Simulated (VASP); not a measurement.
# SnO (Pmn2_1) in VASP: single point with PBEsol

Aim: the single point of SnO with PBEsol.

All numbers are computed with VASP 6.6.1; they aren't measurements. Logs are shortened: lines on timing, memory, paths and dates and some standing lists are left out, and cuts for length are marked.

### 1 The cell of the first run

The structure is orthorhombic, space group Pmn2_1 (No. 31). The conventional cell has a = 3.316 Å, b = 5.705 Å, c = 3.894 Å, α = 90.00°, β = 90.00°, γ = 90.00°. Sn (site symmetry m) has 3 O at 2.13 to 2.14 Å within 2.8 Å. Within 2.9 Å of O (site symmetry m) lie 3 Sn at 2.13 to 2.14 Å and 4 O at 2.87 Å.

### 2 Single point, PBEsol

The input, INCAR:

```
ALGO = Normal
EDIFF = 1E-6
ENCUT = 1340
GGA = PS
GGA_COMPAT = False
ISIF = 2
ISMEAR = 0
LASPH = True
LCHARG = False
LREAL = False
LWAVE = False
NBANDS = 28
NELM = 120
PREC = Accurate
SIGMA = 0.02
```

The input, KPOINTS:

```
k-points
0
Gamma
  8 6 6
```

The input, POSCAR:

```
SnO
1.0
    3.3156086192      0.0000000000      0.0000000000
    0.0000000000      5.7050002121      0.0000000000
    0.0000000000      0.0000000000      3.8941647112
Sn O
2 2
Direct
    0.0000000000      0.2337881461      0.5261742566
    0.5000000000      0.7662118539      0.0261742566
    0.0000000000      0.8853566278      0.7238267434
    0.5000000000      0.1146433722      0.2238267434
```

Potentials or basis: VASP PAW PBE potentials, release 64 (Sn_d, O_h).

Run with:

```sh
cat potpaw_PBE.64/Sn_d/POTCAR potpaw_PBE.64/O_h/POTCAR > POTCAR
mpirun -np 1 vasp_std > vasp.out
```

OUTCAR:

```text
EDIFF = 1E-6
   ENCUT = 1340
   GGA = PS
   ISIF = 2
   ISMEAR = 0
   LASPH = True
   LREAL = False
   NELM = 120
   PREC = Accurate

 ion  position               nearest neighbor table
   1  0.000  0.234  0.526-   3 2.13   4 2.14   4 2.14   2 3.70   2 3.70   2 3.70   2 3.70
   2  0.500  0.766  0.026-   4 2.13   3 2.14   3 2.14   1 3.70   1 3.70   1 3.70   1 3.70
   3  0.000  0.885  0.724-   1 2.13   2 2.14   2 2.14
   4  0.500  0.115  0.224-   2 2.13   1 2.14   1 2.14

  LATTYP: Found a simple orthorhombic cell.
 ALAT       =     3.3156086192
 B/A-ratio  =     1.1744946881
 C/A-ratio  =     1.7206494696

  Lattice vectors:

 A1 = (  -3.3156086192,   0.0000000000,   0.0000000000)
 A2 = (   0.0000000000,   0.0000000000,   3.8941647112)
 A3 = (   0.0000000000,   5.7050002121,   0.0000000000)

Analysis of symmetry for initial positions (statically):
=====================================================================
 Subroutine PRICEL returns:
 Original cell was already a primitive cell.

 Routine SETGRP: Setting up the symmetry group for a
 simple orthorhombic supercell.

 Subroutine GETGRP returns: Found  4 space group operations
 (whereof  2 operations were pure point group operations)
 out of a pool of  8 trial point group operations.

The static configuration has the point symmetry C_1h.
 The point group associated with its full space group is C_2v.

Analysis of symmetry for dynamics (positions and initial velocities):
=====================================================================
 Subroutine PRICEL returns:
 Original cell was already a primitive cell.

 Routine SETGRP: Setting up the symmetry group for a
 simple orthorhombic supercell.

 Subroutine GETGRP returns: Found  4 space group operations
 (whereof  2 operations were pure point group operations)
 out of a pool of  8 trial point group operations.

The dynamic configuration has the point symmetry C_1h.
 The point group associated with its full space group is C_2v.

 Subroutine INISYM returns: Found  4 space group operations
 (whereof  2 operations are pure point group operations),
 and found     1 'primitive' translations

----------------------------------------------------------------------------------------

                                     Primitive cell

[... 91 lines left out ...]
   LASPH  =      T    aspherical Exc in radial PAW
   ENCUT  = 1340.0 eV  98.49 Ry    9.92 a.u.   9.90 17.03 11.62*2*pi/ulx,y,z
   NELM   =    120;   NELMIN=  2; NELMDL= -5     # of ELM steps
   EDIFF  = 0.1E-05   stopping-criterion for ELM
   LREAL  =      F    real-space projection
   EDIFFG = 0.1E-04   stopping-criterion for IOM
   NSW    =      0    number of steps for IOM
   IBRION =     -1    ionic relax: 0-MD 1-quasi-New 2-CG
   NFREE  =      0    steps in history (QN), initial steepest desc. (CG)
   ISIF   =      2    stress and relaxation
   ISYM   =      2    0-nonsym 1-usesym 2-fastsym
   POTIM  = 0.5000    time-step for ionic-motion
   TEBEG  =    0.0;   TEEND  =   0.0 temperature during run
   PSTRESS=    0.0 pullay stress
   NELECT =      40.0000    total number of electrons
   NUPDOWN=      -1.0000    fix difference up-down
   EMIN   =  10.00;   EMAX   =-10.00  energy-range for DOS
   EFERMI =   0.00;   METHOD = LEGACY
   ISMEAR =     0;   SIGMA  =   0.02  broadening in eV -4-tet -1-fermi 0-gaus
   EFERMI_NEDOS =   21; number of points for ismear=-14 and -15
   IALGO  =     38    algorithm
   IMIX   =      4    mixing-type and parameters
     AMIX     =   0.40;   BMIX     =  1.00
     AMIX_MAG =   1.60;   BMIX_MAG =  1.00
  volume/ion in A,a.u.               =      18.42       124.27
  Fermi-wavevector in a.u.,A,eV,Ry     =   1.335623  2.523961 24.271265  1.783888
  Thomas-Fermi vector in A             =   2.464312
   LORBIT       =      0    0 simple, 1 ext, 2 COOP (PROOUT), +10 PAW based schemes
   GGA     = PS    functional components
   LHFCALC =     F    Hartree Fock is set to
   AEXX    =    0.0000 exact exchange contribution
   IVDW    =     0    specifies the selected vdW correction
   LEPSILON=     F    determine dielectric tensor
   LRPA    =     F    only Hartree local field effects (RPA)
 non-spin polarized calculation
 Gauss-broadening in eV      SIGMA  =   0.02
  energy-cutoff  :     1340.00
  volume of cell :       73.66
 maximum number of plane-waves:      8240
 NGX is ok and might be reduce to    40

 number of electron      40.0000003 magnetization

 Free energy of the ion-electron system (eV)
  ---------------------------------------------------
  ext. energy  EPLUGINS =         0.00000000
  ---------------------------------------------------
  free energy    TOTEN  =       -23.85059262 eV

  energy without entropy =      -23.85059262  energy(sigma->0) =      -23.85059262

 E-fermi :   5.9879     XC(G=0): -10.2435

 val. band max:        5.8511911868   @ k =   0.0000   0.0000   0.0000
 cond. band min:       7.0831545325   @ k =   0.3750   0.5000   0.0000
 fundamental gap:      1.2319633456
 Fermi energy:         5.9879101378

 k-point     1 :       0.0000    0.0000    0.0000
  band No.  band energies     occupation
      1     -15.3642      2.00000
      2     -14.9991      2.00000
      3     -14.9165      2.00000
      4     -14.8669      2.00000
      5     -14.8382      2.00000
      6     -14.8237      2.00000
[... 733 lines left out ...]
     27      15.2508      0.00000
     28      16.3603      0.00000

 [... further k-points ...]

------------------------ aborting loop because EDIFF is reached ----------------------------------------

  FORCE on cell =-STRESS in cart. coord.  units (eV):
  Direction    XX          YY          ZZ          XY          YZ          ZX
  --------------------------------------------------------------------------------------
  -------------------------------------------------------------------------------------
  Total        0.1010518      0.1183329      0.0401435      0.0000000      0.0000000      0.0000000
  in kB        2.1979676      2.5738467      0.8731574      0.0000000      0.0000000      0.0000000
  external PRESSURE =       1.8816572 kB  Pullay stress =       0.0000000 kB

 VOLUME and BASIS-vectors are now :
 -----------------------------------------------------------------------------
  energy-cutoff  :     1340.00
  volume of cell :       73.66
      direct lattice vectors                 reciprocal lattice vectors
     3.315608619  0.000000000  0.000000000     0.301603752  0.000000000  0.000000000
     0.000000000  5.705000212  0.000000000     0.000000000  0.175284831  0.000000000
     0.000000000  0.000000000  3.894164711     0.000000000  0.000000000  0.256794479

 POSITION                                       TOTAL-FORCE (eV/Angst)
 -----------------------------------------------------------------------------------
      0.00000      1.33376      2.04901         0.000000      0.069079      0.028770
      1.65780      4.37124      0.10193         0.000000     -0.069079      0.028770
      0.00000      5.05096      2.81870         0.000000      0.000833     -0.028770
      1.65780      0.65404      0.87162         0.000000     -0.000833     -0.028770
 -----------------------------------------------------------------------------------
    total drift:                               -0.000000     -0.000000     -0.000360

  FREE ENERGIE OF THE ION-ELECTRON SYSTEM (eV)
  ---------------------------------------------------
  free  energy   TOTEN  =       -23.8505926195 eV

  energy  without entropy=      -23.8505926195  energy(sigma->0) =      -23.85059262
```

OSZICAR:

```text
N       E                     dE             d eps       ncg     rms          rms(c)
DAV:   1     0.602885028032E+03    0.60289E+03   -0.33773E+04  4596   0.386E+03
DAV:   2     0.103644506588E+03   -0.49924E+03   -0.48240E+03  4488   0.855E+02
DAV:   3    -0.142601519228E+02   -0.11790E+03   -0.11341E+03  5500   0.254E+02
DAV:   4    -0.267447152428E+02   -0.12485E+02   -0.12258E+02  5252   0.790E+01
DAV:   5    -0.272155349886E+02   -0.47082E+00   -0.46968E+00  5264   0.161E+01    0.111E+01
DAV:   6    -0.239215820847E+02    0.32940E+01   -0.13731E+01  7536   0.439E+01    0.497E+00
DAV:   7    -0.238940081321E+02    0.27574E-01   -0.19081E+00  5256   0.856E+00    0.261E+00
DAV:   8    -0.238627192541E+02    0.31289E-01   -0.37663E-01  5936   0.432E+00    0.847E-01
DAV:   9    -0.238497059511E+02    0.13013E-01   -0.48628E-02  7444   0.242E+00    0.251E-01
DAV:  10    -0.238508118622E+02   -0.11059E-02   -0.73827E-03  5976   0.792E-01    0.115E-01
DAV:  11    -0.238505880137E+02    0.22385E-03   -0.14061E-03  7484   0.378E-01    0.288E-02
DAV:  12    -0.238505994158E+02   -0.11402E-04   -0.17433E-04  4760   0.921E-02    0.292E-02
DAV:  13    -0.238505930965E+02    0.63193E-05   -0.26060E-05  5776   0.382E-02    0.649E-03
DAV:  14    -0.238505926195E+02    0.47702E-06   -0.11568E-06  2968   0.919E-03
   1 F= -.23850593E+02 E0= -.23850593E+02  d E =-.198794E-24
```

Wall time 5.4 min (1 thread of Intel Xeon 6975P-C (Granite Rapids), shared host); peak memory 0.74 GiB.

What came out:

* Free energy: -23.8506 eV
* Pressure: 0.2 GPa
* Largest force: 0.075 eV/Å
* Band gap on the k mesh: 1.23 eV (least direct gap 1.85 eV)

Forces in eV/Å, atoms in the order of the input:
```
Sn   0.000  0.069  0.029
Sn   0.000 -0.069  0.029
O    0.000  0.001 -0.029
O    0.000 -0.001 -0.029
```

Stress tensor (GPa, compression positive):
```
0.22 0.00 0.00
0.00 0.26 0.00
0.00 0.00 0.09
```

Levels at points of the mesh, in eV from the valence-band top:
| k point | band 18 | band 19 | band 20 | band 21 | band 22 | band 23 |
| --- | --- | --- | --- | --- | --- | --- |
| (0.00, 0.00, 0.00) | -2.75 | -2.26 | 0.00 | 3.20 | 3.23 | 6.25 |
| (0.50, 0.00, 0.00) | -2.81 | -1.29 | -1.29 | 2.47 | 2.47 | 5.79 |
| (0.00, 0.50, 0.00) | -2.78 | -1.88 | -1.59 | 3.28 | 4.43 | 5.07 |
| (0.50, 0.50, 0.00) | -2.82 | -1.10 | -1.10 | 1.95 | 1.95 | 6.41 |
| (0.00, 0.00, 0.50) | -3.33 | -1.55 | -1.55 | 2.48 | 2.48 | 5.47 |
| (0.50, 0.00, 0.50) | -3.58 | -1.21 | -1.21 | 2.14 | 2.14 | 4.56 |
| (0.00, 0.50, 0.50) | -3.13 | -1.55 | -1.55 | 1.91 | 1.91 | 5.95 |
| (0.50, 0.50, 0.50) | -3.84 | -0.47 | -0.47 | 2.36 | 2.36 | 4.16 |

Caveat: the PAW data sets were made with another functional, which shifts forces and pressure a little; spin-orbit coupling is left out, which moves the levels of the heavy elements.
